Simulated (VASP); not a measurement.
Wanted: the native input for a VASP 6.6.1 run.

- Task: single point
- Functional: PBE
- Potentials or basis: VASP PAW PBE potentials, release 64 (Co)
- Cutoff: 520 eV
- k mesh: 17 × 17 × 10
- Occupations: fermi-dirac, width 0.05 eV
- Spin: no spin polarisation
- Dipole correction: no
- Further INCAR settings: ALGO = Normal; EDIFF = 1e-07; NBANDS = 16

The structure of Co lies in POSCAR:

```
Co
1.0
    2.2574742427      0.0000000000      0.0000000000
   -1.1287371214      1.9550300425      0.0000000000
    0.0000000000      0.0000000000      3.6522237537
Co
2
Direct
    0.3333333333      0.6666666667      0.2500000000
    0.6666666667      0.3333333333      0.7500000000
```

The input as run:

INCAR

```
  PREC = Accurate
  ENCUT = 520
  EDIFF = 1E-7
  ISMEAR = -1
  SIGMA = 0.05
  LREAL = False
  LASPH = True
  NELM = 60
  ALGO = Normal
  ISIF = 2
  LWAVE = False
  LCHARG = False
  GGA = PE
  NBANDS = 16
```

KPOINTS

```
regular mesh
0
Gamma
  17 17 10
```

Potentials or basis: VASP PAW PBE potentials, release 64 (Co).

Command:

```console
$ cat potpaw_PBE.64/Co/POTCAR > POTCAR
$ mpirun -np 1 vasp_std > vasp.out
```

It gave:

```
Pressure               : 110.2 GPa
Band gap on the k mesh : zero (bands 9 and 10 overlap by 2.19 eV)
```

Caveat: the cell stands under pressure; the run has no spin polarisation.

It took 45 s on 1 thread of Intel(R) Xeon(R) Platinum 8488C (Sapphire Rapids) (shared host), peak memory 0.16 GiB.
